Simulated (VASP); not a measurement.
# Na in VASP: single point with PBE

Aim: the single point of Na with PBE.

Everything below comes from runs of VASP 6.6.1. Logs are shortened: lines on timing, memory, paths and dates and some standing lists are left out, and cuts for length are marked.

### Step 1. The cell of the first run

The cell holds a sublattice, 1 atom: a = 8.073 Å, b = 8.073 Å, c = 8.073 Å, α = 60.00°, β = 60.00°, γ = 60.00°.

### Step 2. Single point, PBE

The input, INCAR:

```
SYSTEM = Na
ALGO = Normal
EDIFF = 1E-6
ENCUT = 400
GGA = PE
GGA_COMPAT = .False.
ISIF = 2
ISMEAR = 0
LASPH = .True.
LCHARG = .False.
LREAL = .False.
LWAVE = .False.
NBANDS = 10
NELM = 120
PREC = Accurate
SIGMA = 0.1
```

The input, KPOINTS:

```
k-points
0
Gamma
  4 4 4
  0 0 0
```

The input, POSCAR:

```
Na
1.0
    0.0000000000      5.7087300000      5.7087300000
    5.7087300000      0.0000000000      5.7087300000
    5.7087300000      5.7087300000      0.0000000000
Na
1
Direct
    0.5000000000      0.5000000000      0.5000000000
```

Potentials or basis: VASP PAW PBE potentials, release 64 (Na_pv).

On the command line:

```bash
$ cat potpaw_PBE.64/Na_pv/POTCAR > POTCAR
$ mpirun -np 1 vasp_std > vasp.out
```

OUTCAR:

```text
SYSTEM = Na
   EDIFF = 1E-6
   ENCUT = 400
   GGA = PE
   ISIF = 2
   ISMEAR = 0
   LASPH = .True.
   LREAL = .False.
   NELM = 120
   PREC = Accurate

 ion  position               nearest neighbor table
   1  0.500  0.500  0.500-

  LATTYP: Found a face centered cubic cell.
 ALAT       =    11.4174600000

  Lattice vectors:

 A1 = (   0.0000000000,   5.7087300000,   5.7087300000)
 A2 = (   5.7087300000,   0.0000000000,   5.7087300000)
 A3 = (   5.7087300000,   5.7087300000,   0.0000000000)

Analysis of symmetry for initial positions (statically):
=====================================================================
 Subroutine PRICEL returns:
 Original cell was already a primitive cell.

 Routine SETGRP: Setting up the symmetry group for a
 face centered cubic supercell.

 Subroutine GETGRP returns: Found 48 space group operations
 (whereof 48 operations were pure point group operations)
 out of a pool of 48 trial point group operations.

The static configuration has the point symmetry O_h .

Analysis of symmetry for dynamics (positions and initial velocities):
=====================================================================
 Subroutine PRICEL returns:
 Original cell was already a primitive cell.

 Routine SETGRP: Setting up the symmetry group for a
 face centered cubic supercell.

 Subroutine GETGRP returns: Found 48 space group operations
 (whereof 48 operations were pure point group operations)
 out of a pool of 48 trial point group operations.

The dynamic configuration has the point symmetry O_h .

 Subroutine INISYM returns: Found 48 space group operations
 (whereof 48 operations are pure point group operations),
 and found     1 'primitive' translations

----------------------------------------------------------------------------------------

                                     Primitive cell

  volume of cell :     372.0904

  direct lattice vectors                    reciprocal lattice vectors
     0.000000000  5.708730000  5.708730000    -0.087585155  0.087585155  0.087585155
     5.708730000  0.000000000  5.708730000     0.087585155 -0.087585155  0.087585155
     5.708730000  5.708730000  0.000000000     0.087585155  0.087585155 -0.087585155

  length of vectors
     8.073363390  8.073363390  8.073363390     0.151701938  0.151701938  0.151701938

  position of ions in fractional coordinates (direct lattice)
     0.500000000  0.500000000  0.500000000

  ion indices of the primitive-cell ions
   primitive index   ion index
                 1           1

[... 61 lines left out ...]
   ISYM   =      2    0-nonsym 1-usesym 2-fastsym
   POTIM  = 0.5000    time-step for ionic-motion
   TEBEG  =    0.0;   TEEND  =   0.0 temperature during run
   PSTRESS=    0.0 pullay stress
   NELECT =       7.0000    total number of electrons
   NUPDOWN=      -1.0000    fix difference up-down
   EMIN   =  10.00;   EMAX   =-10.00  energy-range for DOS
   EFERMI =   0.00;   METHOD = LEGACY
   ISMEAR =     0;   SIGMA  =   0.10  broadening in eV -4-tet -1-fermi 0-gaus
   EFERMI_NEDOS =   21; number of points for ismear=-14 and -15
   IALGO  =     38    algorithm
   IMIX   =      4    mixing-type and parameters
     AMIX     =   0.40;   BMIX     =  1.00
     AMIX_MAG =   1.60;   BMIX_MAG =  1.00
  volume/ion in A,a.u.               =     372.09      2510.99
  Fermi-wavevector in a.u.,A,eV,Ry     =   0.435403  0.822792  2.579334  0.189576
  Thomas-Fermi vector in A             =   1.407018
   LORBIT       =      0    0 simple, 1 ext, 2 COOP (PROOUT), +10 PAW based schemes
   GGA     = PE    functional components
   LHFCALC =     F    Hartree Fock is set to
   AEXX    =    0.0000 exact exchange contribution
   IVDW    =     0    specifies the selected vdW correction
   LEPSILON=     F    determine dielectric tensor
   LRPA    =     F    only Hartree local field effects (RPA)
 non-spin polarized calculation
 Gauss-broadening in eV      SIGMA  =   0.10
  energy-cutoff  :      400.00
  volume of cell :      372.09
 maximum number of plane-waves:      6811
 NGX is ok and might be reduce to    54
   NGX = 27   NGY = 27   NGZ = 27

 number of electron       7.0000014 magnetization

 Free energy of the ion-electron system (eV)
  ---------------------------------------------------
  ext. energy  EPLUGINS =         0.00000000
  ---------------------------------------------------
  free energy    TOTEN  =        -0.11687193 eV

  energy without entropy =       -0.08158591  energy(sigma->0) =       -0.09922892

 E-fermi :  -2.3185     XC(G=0):  -2.2614

 val. band max:       -2.3250768257   @ k =   0.5000   0.0000   0.0000
 cond. band min:      -2.2788517231   @ k =   0.5000   0.2500   0.0000
 fundamental gap:      0.0462251026
 Fermi energy:        -2.3185077930

 k-point     1 :       0.0000    0.0000    0.0000
  band No.  band energies     occupation
      1     -28.3547      2.00000
      2     -28.3547      2.00000
      3     -28.3547      2.00000
      4      -2.6330      1.99999
      5       0.4545      0.00000
      6       0.4545      0.00000
      7       0.4545      0.00000
      8       0.7020      0.00000
      9       1.7005      0.00000
     10       1.7005      0.00000
[... 79 lines left out ...]
 k-point     8 :      -0.2500    0.5000    0.2500
  band No.  band energies     occupation
      1     -28.3547      2.00000
      2     -28.3547      2.00000
      3     -28.3547      2.00000
      4      -2.2119      0.13152
      5      -0.5494      0.00000
      6      -0.5494      0.00000
      7      -0.2988      0.00000
      8       1.3133      0.00000
      9       1.7684      0.00000
     10       1.7684      0.00000

------------------------ aborting loop because EDIFF is reached ----------------------------------------

  FORCE on cell =-STRESS in cart. coord.  units (eV):
  Direction    XX          YY          ZZ          XY          YZ          ZX
  --------------------------------------------------------------------------------------
  -------------------------------------------------------------------------------------
  Total       -0.2095810     -0.2095810     -0.2095810      0.0000000      0.0000000     -0.0000000
  in kB       -0.9024311     -0.9024311     -0.9024311      0.0000000      0.0000000     -0.0000000
  external PRESSURE =      -0.9024311 kB  Pullay stress =       0.0000000 kB

 VOLUME and BASIS-vectors are now :
 -----------------------------------------------------------------------------
  energy-cutoff  :      400.00
  volume of cell :      372.09
      direct lattice vectors                 reciprocal lattice vectors
     0.000000000  5.708730000  5.708730000    -0.087585155  0.087585155  0.087585155
     5.708730000  0.000000000  5.708730000     0.087585155 -0.087585155  0.087585155
     5.708730000  5.708730000  0.000000000     0.087585155  0.087585155 -0.087585155

 POSITION                                       TOTAL-FORCE (eV/Angst)
 -----------------------------------------------------------------------------------
      5.70873      5.70873      5.70873         0.000000     -0.000000      0.000000
 -----------------------------------------------------------------------------------
    total drift:                                0.000000      0.000000      0.000000

  FREE ENERGIE OF THE ION-ELECTRON SYSTEM (eV)
  ---------------------------------------------------
  free  energy   TOTEN  =        -0.1168719302 eV

  energy  without entropy=       -0.0815859150  energy(sigma->0) =       -0.09922892
```

stdout:

```text
POSCAR found type information on POSCAR Na
 POSCAR found :  1 types and       1 ions
 scaLAPACK will be used
 LDA part: xc-table for (Slater+PW92), standard interpolation
 POSCAR, INCAR and KPOINTS ok, starting setup
 FFT: planning ... GRIDC
 FFT: planning ... GRID_SOFT
 FFT: planning ... GRID
 WAVECAR not read
 entering main loop
```

Run time: 18 s. Hardware: 1 thread of Intel Xeon Platinum 8559C (Emerald Rapids), shared host; peak memory 0.36 GiB.

What came out:

- Free energy: -0.1169 eV
- Pressure: -0.1 GPa
